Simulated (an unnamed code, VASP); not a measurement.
## In3As: VASP beside the unnamed code

```
CELL_PARAMETERS angstrom
4.50244 0.00000 0.00000
0.00000 4.63752 0.00000
0.00000 0.00000 4.50244
ATOMIC_POSITIONS crystal
In 0.00000 0.50000 0.50000
In 0.50000 0.00000 0.50000
In 0.50000 0.50000 0.00000
As 0.00000 0.00000 0.00000
```

Change from the starting cell: strain +0.0300 x Voigt [0, 1, 0, 0, 0, 0], atoms carried along.

Alike in both runs: task single point; functional PBEsol; dispersion D3(BJ); k mesh 10 × 10 × 10; occupations gaussian, width 0.15 eV; no spin polarisation.

|  | VASP | unnamed code |
| --- | --- | --- |
| version | VASP 6.6.1 | unnamed code |
| potentials or method | VASP PAW PBE potentials, release 64 (In_d, As) | scalar-relativistic, plane waves, PAW |
| plane-wave cutoff (eV) | 520 | 420 |
| valence electrons in the cell | 44 | 54 |

|  | VASP | unnamed code | unnamed code less VASP |
| --- | --- | --- | --- |
| gap on the k mesh at the Fermi level (eV) | none | none | - |
| pressure (GPa) | -1.7 | -1.7 | +0.04 |
| traceless stress, the component that is largest in VASP (GPa) | 0.09 | 0.09 | -0.002 |

VASP's potentials were made for PBE, not for PBEsol. A gap of «none» marks a metal or a gap that the smearing closes. VASP's potentials hold 44 valence electrons a cell and the unnamed code's 54, so a difference there can come from the potentials and not from the codes.

How long it took:

|  | VASP | unnamed code |
| --- | --- | --- |
| wall time | not given | 41 s |
| run on | 1 core | 1 thread |
| processor | Intel Xeon 6975P-C (Granite Rapids) | Intel Xeon at 2.5 GHz (Skylake/Cascade Lake) |
| launch command | `mpirun -np 1 vasp_std > vasp.out` | `dft run input.yaml --threads 1 --pin off --max-ram 2560MiB --backend cpu --events-out ev --progress --plain --runs-dir out` |

Each run was timed once on a shared host, so it is rough. A run may also have computed things that aren't shown. The unnamed code was a development build. These times show the scale of the cost.
